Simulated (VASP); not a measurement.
# Rb (Im-3m) in VASP: notebook

Aim: see how the results for Rb move with the level of theory and the settings. Levels: r2SCAN+rVV10, PBEsol. Tasks: single point.

Program: VASP 6.6.1. These are calculated values, not measurements. Logs are shortened: lines on timing, memory, paths and dates and some standing lists are left out, and cuts for length are marked.

### Step 1. The cell of the first run

Symmetry: Im-3m, No. 229, cubic system. The conventional cell has a = 5.605 Å, b = 5.605 Å, c = 5.605 Å, α = 90.00°, β = 90.00°, γ = 90.00°.

### Step 2. Single point, r2SCAN+rVV10

Contents of POSCAR:

```
Rb
1.0
   -2.8025000000      2.8025000000      2.8025000000
    2.8025000000     -2.8025000000      2.8025000000
    2.8025000000      2.8025000000     -2.8025000000
Rb
1
Direct
    0.0000000000      0.0000000000      0.0000000000
```

Contents of INCAR.step1:

```
SYSTEM = Rb
  PREC = Accurate
  ENCUT = 520
  ISMEAR = 1
  SIGMA = 0.1
  LREAL = .False.
  LASPH = .True.
  NELM = 80
  NBANDS = 10
  GGA = PE
  ALGO = Normal
  EDIFF = 1E-4
  LWAVE = .True.
  LCHARG = .False.
```

Contents of INCAR.step2:

```
SYSTEM = Rb
  PREC = Accurate
  ENCUT = 520
  EDIFF = 1E-7
  ISMEAR = 1
  SIGMA = 0.1
  LREAL = .False.
  LASPH = .True.
  NELM = 80
  ALGO = Normal
  ISIF = 2
  LWAVE = .False.
  LCHARG = .False.
  METAGGA = R2SCAN
  LMIXTAU = .True.
  LUSE_VDW = .True.
  IVDW_NL = 2
  BPARAM = 11.95
  CPARAM = 0.0093
  NBANDS = 10
  ISTART = 1
```

Contents of KPOINTS:

```
Automatic mesh
0
Gamma
  6 6 6
  0 0 0
```

Potentials or basis: VASP PAW PBE potentials, release 64 (Rb_sv).

Launch:

```
> cat potpaw_PBE.64/Rb_sv/POTCAR > POTCAR
> cp INCAR.step1 INCAR
> mpirun -np 1 vasp_std > vasp.out
> cp INCAR.step2 INCAR
> mpirun -np 1 vasp_std > vasp.out
```

OUTCAR:

```text
SYSTEM = Rb
   PREC = Accurate
   ENCUT = 520
   EDIFF = 1E-7
   ISMEAR = 1
   LREAL = .False.
   LASPH = .True.
   NELM = 80
   ISIF = 2
   METAGGA = R2SCAN
   IVDW_NL = 2
   BPARAM = 11.95
   ISTART = 1

 ion  position               nearest neighbor table
   1  0.000  0.000  0.000-

  LATTYP: Found a body centered cubic cell.
 ALAT       =     5.6050000000

  Lattice vectors:

 A1 = (  -2.8025000000,   2.8025000000,   2.8025000000)
 A2 = (   2.8025000000,  -2.8025000000,   2.8025000000)
 A3 = (   2.8025000000,   2.8025000000,  -2.8025000000)

Analysis of symmetry for initial positions (statically):
=====================================================================
 Subroutine PRICEL returns:
 Original cell was already a primitive cell.

 Routine SETGRP: Setting up the symmetry group for a
 body centered cubic supercell.

 Subroutine GETGRP returns: Found 48 space group operations
 (whereof 48 operations were pure point group operations)
 out of a pool of 48 trial point group operations.

The static configuration has the point symmetry O_h .

Analysis of symmetry for dynamics (positions and initial velocities):
=====================================================================
 Subroutine PRICEL returns:
 Original cell was already a primitive cell.

 Routine SETGRP: Setting up the symmetry group for a
 body centered cubic supercell.

 Subroutine GETGRP returns: Found 48 space group operations
 (whereof 48 operations were pure point group operations)
 out of a pool of 48 trial point group operations.

The dynamic configuration has the point symmetry O_h .

 Subroutine INISYM returns: Found 48 space group operations
 (whereof 48 operations are pure point group operations),
 and found     1 'primitive' translations

----------------------------------------------------------------------------------------

                                     Primitive cell

  volume of cell :      88.0434

  direct lattice vectors                    reciprocal lattice vectors
    -2.802500000  2.802500000  2.802500000     0.000000000  0.178412132  0.178412132
     2.802500000 -2.802500000  2.802500000     0.178412132  0.000000000  0.178412132
     2.802500000  2.802500000 -2.802500000     0.178412132  0.178412132  0.000000000

  length of vectors
     4.854072388  4.854072388  4.854072388     0.252312857  0.252312857  0.252312857

  position of ions in fractional coordinates (direct lattice)
[... 73 lines left out ...]
   NFREE  =      0    steps in history (QN), initial steepest desc. (CG)
   ISIF   =      2    stress and relaxation
   ISYM   =      2    0-nonsym 1-usesym 2-fastsym
   POTIM  = 0.5000    time-step for ionic-motion
   TEBEG  =    0.0;   TEEND  =   0.0 temperature during run
   PSTRESS=    0.0 pullay stress
   NELECT =       9.0000    total number of electrons
   NUPDOWN=      -1.0000    fix difference up-down
   EMIN   =  10.00;   EMAX   =-10.00  energy-range for DOS
   EFERMI =   0.00;   METHOD = LEGACY
   ISMEAR =     1;   SIGMA  =   0.10  broadening in eV -4-tet -1-fermi 0-gaus
   EFERMI_NEDOS =   21; number of points for ismear=-14 and -15
   IALGO  =     38    algorithm
   IMIX   =      4    mixing-type and parameters
     AMIX     =   0.40;   BMIX     =  1.00
     AMIX_MAG =   1.60;   BMIX_MAG =  1.00
  volume/ion in A,a.u.               =      88.04       594.15
  Fermi-wavevector in a.u.,A,eV,Ry     =   0.765462  1.446513  7.972081  0.585931
  Thomas-Fermi vector in A             =   1.865587
   LORBIT       =      0    0 simple, 1 ext, 2 COOP (PROOUT), +10 PAW based schemes
   METAGGA = R2SCAN    functional components
   LHFCALC =     F    Hartree Fock is set to
   AEXX    =    0.0000 exact exchange contribution
   IVDW_NL    =     2    kernel type
   BPARAM     =11.9500
   IVDW    =     0    specifies the selected vdW correction
   LEPSILON=     F    determine dielectric tensor
   LRPA    =     F    only Hartree local field effects (RPA)
 non-spin polarized calculation
 Methfessel and Paxton  Order N= 1 SIGMA  =   0.10
  energy-cutoff  :      520.00
  volume of cell :       88.04
 maximum number of plane-waves:      2394
   NGX = 19   NGY = 19   NGZ = 19

 number of electron       9.0000000 magnetization

 Free energy of the ion-electron system (eV)
  ---------------------------------------------------
  ext. energy  EPLUGINS =         0.00000000
  ---------------------------------------------------
  free energy    TOTEN  =       -13.60303168 eV

  energy without entropy =      -13.59692752  energy(sigma->0) =      -13.60099696

 E-fermi :   0.1502     XC(G=0):  -5.8312

 val. band max:       -0.0963692757   @ k =   0.1667   0.1667   0.1667
 cond. band min:       0.1575732859   @ k =   0.3333   0.1667  -0.0000
 fundamental gap:      0.2539425616
 Fermi energy:         0.1501758527

 k-point     1 :       0.0000    0.0000    0.0000
  band No.  band energies     occupation
      1     -29.8885      2.00000
      2     -13.3761      2.00000
      3     -13.3761      2.00000
      4     -13.3761      2.00000
      5      -2.0172      2.00000
      6       4.2767      0.00000
      7       4.2767      0.00000
      8       4.2767      0.00000
      9       5.2784      0.00000
     10       5.2784      0.00000
[... 183 lines left out ...]
 k-point    16 :       0.5000    0.5000    0.5000
  band No.  band energies     occupation
      1     -29.8791      2.00000
      2     -13.4532      2.00000
      3     -13.4532      2.00000
      4     -13.4532      2.00000
      5       1.4082     -0.00000
      6       1.4082     -0.00000
      7       3.7327      0.00000
      8       3.7327      0.00000
      9       3.7327      0.00000
     10       5.9667      0.00000

------------------------ aborting loop because EDIFF is reached ----------------------------------------

  FORCE on cell =-STRESS in cart. coord.  units (eV):
  Direction    XX          YY          ZZ          XY          YZ          ZX
  --------------------------------------------------------------------------------------
  -------------------------------------------------------------------------------------
  Total        0.0853130      0.0853130      0.0853130     -0.0000000     -0.0000000      0.0000000
  in kB        1.5524901      1.5524901      1.5524901     -0.0000000     -0.0000000      0.0000000
  external PRESSURE =       1.5524901 kB  Pullay stress =       0.0000000 kB

 VOLUME and BASIS-vectors are now :
 -----------------------------------------------------------------------------
  energy-cutoff  :      520.00
  volume of cell :       88.04
      direct lattice vectors                 reciprocal lattice vectors
    -2.802500000  2.802500000  2.802500000     0.000000000  0.178412132  0.178412132
     2.802500000 -2.802500000  2.802500000     0.178412132  0.000000000  0.178412132
     2.802500000  2.802500000 -2.802500000     0.178412132  0.178412132  0.000000000

 POSITION                                       TOTAL-FORCE (eV/Angst)
 -----------------------------------------------------------------------------------
      0.00000      0.00000      0.00000         0.000000     -0.000000      0.000000
 -----------------------------------------------------------------------------------
    total drift:                               -0.000000     -0.000000      0.000000

  FREE ENERGIE OF THE ION-ELECTRON SYSTEM (eV)
  ---------------------------------------------------
  free  energy   TOTEN  =       -13.6030316788 eV

  energy  without entropy=      -13.5969275185  energy(sigma->0) =      -13.60099696
```

Wall time 1.7 min (1 thread of AMD EPYC 7R13 (Zen 3), shared host); peak memory 0.36 GiB.

What came out:

* Free energy: -13.6030 eV
* Pressure: 0.2 GPa
* Band gap on the k mesh: zero (an odd number of electrons rules out a gap without spin polarisation)

Levels at points of the mesh, in eV from the Fermi level:
| k point | band 1 | band 2 | band 3 | band 4 | band 5 | band 6 | band 7 | band 8 | band 9 |
| --- | --- | --- | --- | --- | --- | --- | --- | --- | --- |
| (0.00, 0.00, 0.00) | -30.04 | -13.53 | -13.53 | -13.53 | -2.17 | 4.13 | 4.13 | 4.13 | 5.13 |
| (0.50, 0.00, 0.00) | -30.03 | -13.64 | -13.56 | -13.53 | 0.31 | 0.71 | 2.85 | 4.85 | 5.57 |
| (0.50, 0.50, 0.50) | -30.03 | -13.60 | -13.60 | -13.60 | 1.26 | 1.26 | 3.58 | 3.58 | 3.58 |

Caveat: the PAW data sets were made with another functional, which shifts forces and pressure a little.

### Step 3. Single point, PBEsol, collinear spin

Contents of INCAR:

```
  ALGO = Normal
  EDIFF = 1E-6
  ENCUT = 520
  GGA = PS
  ISIF = 2
  ISMEAR = -5
  ISPIN = 2
  LASPH = True
  LCHARG = True
  LELF = True
  LORBIT = 11
  LREAL = False
  LVHAR = True
  LWAVE = False
  MAGMOM = 0.5
  NBANDS = 14
  NELM = 150
  PREC = Accurate
  SIGMA = 0.05
```

Contents of KPOINTS:

```
k-points
0
Gamma
  7 7 7
```

POSCAR is that of step 2.

Potentials or basis: VASP PAW PBE potentials, release 64 (Rb_sv).

Launch:

```
> cat potpaw_PBE.64/Rb_sv/POTCAR > POTCAR
> mpirun -np 1 vasp_std > vasp.out
```

It took 38 s on 1 thread of AMD EPYC 7R13 (Zen 3), shared host; peak memory 0.22 GiB.

It converged, with:

```
Free energy                                           : -1.0251 eV
Pressure                                              : -0.1 GPa
Net moment                                            : 0.00 μB per cell
Valence electrons inside the program's atomic spheres : Rb 7.29
```

Levels at points of the mesh, in eV from the Fermi level:
Spin up:
```
           k point  band 3  band 4  band 5  band 6  band 7  band 8
(0.00, 0.00, 0.00)  -12.91  -12.91   -2.04    3.69    3.69    3.69
```
Spin down:
| k point | band 3 | band 4 | band 5 | band 6 | band 7 | band 8 |
| --- | --- | --- | --- | --- | --- | --- |
| (0.00, 0.00, 0.00) | -12.91 | -12.91 | -2.04 | 3.69 | 3.69 | 3.69 |

Caveat: the PAW data sets were made with another functional, which shifts forces and pressure a little; tetrahedron occupations give inexact forces and stress in metals.

The gap in the log of VASP goes by the Fermi energy; the results here count the filled bands.